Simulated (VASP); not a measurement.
Crystal: MgO.

```
Mg O
1.0
     0.00000    2.10850    2.10850
     2.10850    0.00000    2.10850
     2.10850    2.10850    0.00000
Mg O
1 1
Direct
  0.00000 0.00000 0.00000
  0.50000 0.50000 0.50000
```

| Property | Result |
| --- | --- |
| Program | VASP 6.6.1 |
| Task | relaxation of cell and atoms |
| Functional | LDA |
| Potentials or basis | VASP PAW LDA potentials, release 64 (Mg, O) |
| Cutoff | 600 eV |
| k mesh | 14 × 14 × 14 |
| Occupations | fermi-dirac, width 0.08 eV |
| Spin | no spin polarisation |

At the start: pressure -8.5 GPa; volume 9.37 Å³/atom.

**Question.** Where does the relaxation end?

**Answer.** Over 3 steps the energy falls by 13.4 meV/atom and the volume is 8.89 Å³/atom (-5.1 %); space group Fm-3m (No. 225, to 0.1 Å) before and after.

Step by step:
| step | energy change (eV) | largest force (eV/Å) | pressure (GPa) | volume (Å³) |
| --- | --- | --- | --- | --- |
| 1 | 0.0000 | 0.0000 | -8.48 | 18.75 |
| 2 | -0.0227 | 0.0000 | 3.71 | 17.43 |
| 3 | -0.0267 | 0.0000 | 0.01 | 17.78 |

Final structure:
```
Mg O
1.0
     0.00000    2.07167    2.07167
     2.07167    0.00000    2.07167
     2.07167    2.07167    0.00000
Mg O
1 1
Direct
  0.00000 0.00000 0.00000
  0.50000 0.50000 0.50000
```

Time and hardware: the LDA cell relaxation behind this (2 atoms in its input) took 24 s (wall time) on one MPI rank of Intel Xeon (Emerald Rapids). Launch command: `mpirun -np 1 vasp_std > vasp.out`. The host was shared with other jobs.
